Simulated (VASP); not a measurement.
## TiSi18N24 (a cell with a defect) (Ti interstitial hop between voids): single point with PBE

The system is TiSi18N24 (a cell with a defect) (Ti interstitial hop between voids).

```
CELL_PARAMETERS angstrom
7.66339 0.00000 0.00000
-3.83169 6.63669 0.00000
0.00000 0.00000 8.77842
ATOMIC_POSITIONS crystal
Si 0.22696 0.82429 0.24865
Si 0.40660 0.23161 0.08261
Si 0.82127 0.59020 0.08312
Si 0.17605 0.40706 0.24812
Si 0.59087 0.76719 0.24905
Si 0.76716 0.17252 0.08275
Si 0.23368 0.82714 0.58676
Si 0.41030 0.23763 0.41346
Si 0.82413 0.58903 0.41516
Si 0.17532 0.41417 0.58692
Si 0.59000 0.76234 0.58714
Si 0.76515 0.17187 0.41456
Si 0.22768 0.82486 0.91874
Si 0.40865 0.23355 0.75362
Si 0.82153 0.59009 0.75339
Si 0.17526 0.40684 0.91908
Si 0.58958 0.76538 0.91894
Si 0.76895 0.17308 0.75339
N 0.33116 0.66786 0.25509
N 0.66528 0.33020 0.08333
N 0.96613 0.66411 0.25045
N 0.29442 0.96979 0.08460
N 0.66670 0.69748 0.08492
N 0.33610 0.30691 0.24929
N 0.02993 0.32804 0.08450
N 0.69724 0.02806 0.25062
N 0.33390 0.67073 0.58237
N 0.66651 0.33059 0.41976
N 0.96781 0.68127 0.58402
N 0.27943 0.97176 0.41941
N 0.67988 0.70914 0.41952
N 0.31986 0.29184 0.58292
N 0.03153 0.31483 0.41950
N 0.71859 0.02798 0.58346
N 0.33041 0.66733 0.91605
N 0.66663 0.33004 0.74630
N 0.96600 0.66685 0.91717
N 0.29326 0.97133 0.75095
N 0.66225 0.69151 0.75190
N 0.33287 0.30346 0.91708
N 0.03132 0.32765 0.75096
N 0.69916 0.02708 0.91666
Ti 0.01158 0.01253 0.52298
```

| Property | Result |
| --- | --- |
| Program | VASP 6.6.1 |
| Task | single point |
| Functional | PBE |
| Potentials or basis | VASP PAW PBE potentials, release 64 (Si, N, Ti_sv) |
| Cutoff | 520 eV |
| k mesh | 1 × 1 × 1, shifted |
| Occupations | fermi-dirac, width 0.01 eV |
| Spin | no spin polarisation |
| Dipole correction | no |
| Charge | 2 |
| Further INCAR settings | LREAL = Auto; ALGO = Normal; EDIFF = 1e-06; NBANDS = 129; NELECT = 202.0 |

- Largest force: 0.994 eV/Å

Forces on the atoms (eV/Å):
```
Si  -0.048 -0.113  0.011
Si  -0.044  0.088 -0.013
Si   0.022 -0.008  0.002
Si  -0.022  0.046  0.017
Si   0.066 -0.058  0.035
Si   0.091  0.114  0.015
Si  -0.047 -0.047  0.063
Si  -0.036  0.060  0.048
Si   0.019 -0.016 -0.006
Si   0.068 -0.035  0.042
Si   0.030 -0.025  0.045
Si   0.051  0.061  0.025
Si  -0.038 -0.104  0.023
Si  -0.075  0.045 -0.039
Si   0.007 -0.023  0.042
Si  -0.021  0.031  0.023
Si   0.048 -0.070  0.036
Si   0.051  0.129  0.019
N   -0.017 -0.018  0.015
N    0.021  0.019  0.007
N    0.120  0.106  0.007
N    0.054 -0.069  0.032
N   -0.013  0.023  0.009
N    0.016 -0.049  0.053
N   -0.099 -0.082  0.032
N   -0.035  0.102 -0.004
N   -0.017 -0.069 -0.010
N    0.009  0.055  0.015
N    0.047  0.204 -0.044
N    0.058 -0.086  0.007
N    0.054  0.191 -0.021
N   -0.017 -0.125  0.042
N   -0.056 -0.112  0.039
N   -0.135  0.104  0.018
N   -0.006 -0.010  0.056
N    0.005  0.033  0.016
N    0.105  0.121  0.011
N    0.216 -0.097  0.090
N   -0.002  0.065  0.015
N   -0.003 -0.064  0.020
N   -0.189  0.048  0.040
N   -0.005  0.102  0.018
Ti  -0.230 -0.465 -0.848
```

Levels at points of the mesh, in eV from the Fermi level:
```
           k point  band 97  band 98  band 99  band 100  band 101  band 102  band 103  band 104  band 105  band 106
(0.25, 0.25, 0.25)    -2.80    -2.54    -2.47     -2.35     -0.02      0.02      0.32      1.52      1.64      2.84
```

Run time: 12 min on 1 thread of Intel(R) Xeon(R) 6975P-C (Granite Rapids), on a shared host, peak memory 0.66 GiB.

Caveat: the k points lie up to 0.95 Å⁻¹ apart; the cell carries a net charge on a neutralising background, which shifts energy and pressure; the cell is charged against a uniform background, so pressure and absolute levels hang on convention.
